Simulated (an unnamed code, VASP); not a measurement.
One calculation of Fe, two programs

The input INCAR:

```
SYSTEM = Fe
ALGO = Fast
EDIFF = 1E-7
ENCUT = 520
GGA = PS
ISIF = 2
ISMEAR = 0
ISPIN = 2
LASPH = .True.
LCHARG = .True.
LELF = .True.
LMAXMIX = 4
LORBIT = 11
LREAL = .False.
LVHAR = .True.
LWAVE = .False.
MAGMOM = 2.64
NBANDS = 14
NELM = 150
PREC = Accurate
SIGMA = 0.15
```

KPOINTS

```
k-points
0
Gamma
  24 24 24
  0 0 0
```

Contents of POSCAR:

```
Fe
1.0
   -1.5541200000      1.5541200000      1.5541200000
    1.5541200000     -1.5541200000      1.5541200000
    1.5541200000      1.5541200000     -1.5541200000
Fe
1
Direct
    0.0000000000      0.0000000000      0.0000000000
```

Input for the unnamed code:

```yaml
crystal:
  lattice:
    - [-1.55412, 1.55412, 1.55412]
    - [1.55412, -1.55412, 1.55412]
    - [1.55412, 1.55412, -1.55412]
  atoms:
    - { symbol: Fe, position: [0.0, 0.0, 0.0], spin: 2.64 }
basis:
  ecutwfc: 420
kpoints:
  mp_grid: { grid: [24, 24, 24] }
hamiltonian:
  xc: pbesol
scf:
  occupations: { method: gaussian, width: 0.15 }
output:
  forces: true
  stress: true
  eigenvalues: true
  populations: true
magnetization:
  spin_polarized: true
```

Change from the starting cell: strain +0.080 along x and y, +0.080 along z, atoms carried along.

Alike in both runs: task single point; functional PBEsol; k mesh 24 × 24 × 24; occupations gaussian, width 0.15 eV; collinear spin.

```csv
,VASP,unnamed code
version,VASP 6.6.1,unnamed code
potentials or method,"VASP PAW PBE potentials, release 64 (Fe)","scalar-relativistic, plane waves, PAW"
plane-wave cutoff (eV),520,420
valence electrons in the cell,8,16
```

|  | VASP | unnamed code | unnamed code less VASP |
| --- | --- | --- | --- |
| gap on the k mesh at the Fermi level (eV) | none | none | - |
| pressure (GPa) | -30.1 | -30.3 | -0.21 |
| net moment per atom (μB) | 2.72 | 2.73 | +0.004 |
| size of the moment on the site where the two differ most (μB) | 2.77 | 2.81 | +0.050 |

VASP's potentials were made for PBE, not for PBEsol. Site moments also hang on the region over which each program counts them. A gap of «none» marks a metal or a gap that the smearing closes. Both programs put the cell under strong tension, so it lies far from rest at this level. With one functional, cell and mesh, what is left measures potentials, basis and numerics. VASP's potentials hold 8 valence electrons a cell and the unnamed code's 16, so a difference there can come from the potentials and not from the codes.

Noted on VASP's run: the cell as given lies far from equilibrium.

Time and hardware:

|  | unnamed code | VASP |
| --- | --- | --- |
| wall time | 11 s | not given |
| run on | 1 thread | 1 core |
| processor | Arm Neoverse V2 | Intel Xeon Platinum 8259CL (Skylake/Cascade Lake) |
| launch command | `dft run input.yaml --threads 1 --pin off --max-ram 2560MiB --backend cpu --events-out ev --progress --plain --runs-dir out` | `mpirun -np 1 vasp_std > vasp.out` |

Each time is that of a single run on a shared host, so it is rough. A run may also have computed things that aren't shown. The unnamed code was a development build. These times show the scale of the cost.
